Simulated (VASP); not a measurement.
Here is a VASP 6.6.1 calculation.

The input INCAR:

```
SYSTEM = TiO
PREC     = Accurate       ! precision mode
ENCUT    = 520            ! plane-wave cutoff, eV
EDIFF    = 1E-6           ! SCF threshold, eV
ISMEAR   = 0              ! smearing method
SIGMA    = 0.1            ! smearing width, eV
LREAL    = .False.        ! projectors in reciprocal space
LASPH    = .True.         ! aspherical terms in the spheres
NELM     = 60             ! most SCF steps
ALGO     = Normal         ! electronic algorithm
ISIF     = 2              ! what is computed and relaxed
LWAVE    = .False.        ! write WAVECAR
LCHARG   = .False.        ! write CHGCAR
GGA      = PS             ! functional
NBANDS   = 16             ! bands
```

Contents of KPOINTS:

```
regular mesh
0
Gamma
  12 12 8
  0 0 0
```

Contents of POSCAR:

```
TiO
1.0
    3.0543329017     -0.0506268666      0.0118645954
   -1.5710106034      2.6498467261     -0.0139353822
    0.0126737107     -0.0098713744      3.2778685779
Ti O
1 1
Direct
    0.6620042567      0.2992635663     -0.0324780062
   -0.0537248611     -0.0316539179      0.4519320131
```

Potentials or basis: VASP PAW PBE potentials, release 64 (Ti_sv, O).

Launch:

```console
$ cat potpaw_PBE.64/Ti_sv/POTCAR potpaw_PBE.64/O/POTCAR > POTCAR
$ mpirun -np 1 vasp_std > vasp.out
```

Task: Estimate the pressure.

Result: -40.1 GPa.

Task: Predict the largest force.

Result: 0.347 eV/Å.

Task: Predict the band gap on the k mesh.

Result: 0.12 eV, indirect (least direct gap 0.33 eV).

Forces on the atoms (eV/Å):
```
Ti  -0.341 -0.015  0.065
O    0.341  0.015 -0.065
```

Caveat: the cell differs from its parent crystal (atoms moved at random and the cell strained at random); the PAW data sets were made with another functional, which shifts forces and pressure a little. A k mesh can miss the band edges.

Timing: the PBEsol single point behind this (2 atoms in its input) took 63 s of wall time on one MPI rank of Intel Xeon 6975P-C (Granite Rapids). The host was shared with other jobs.
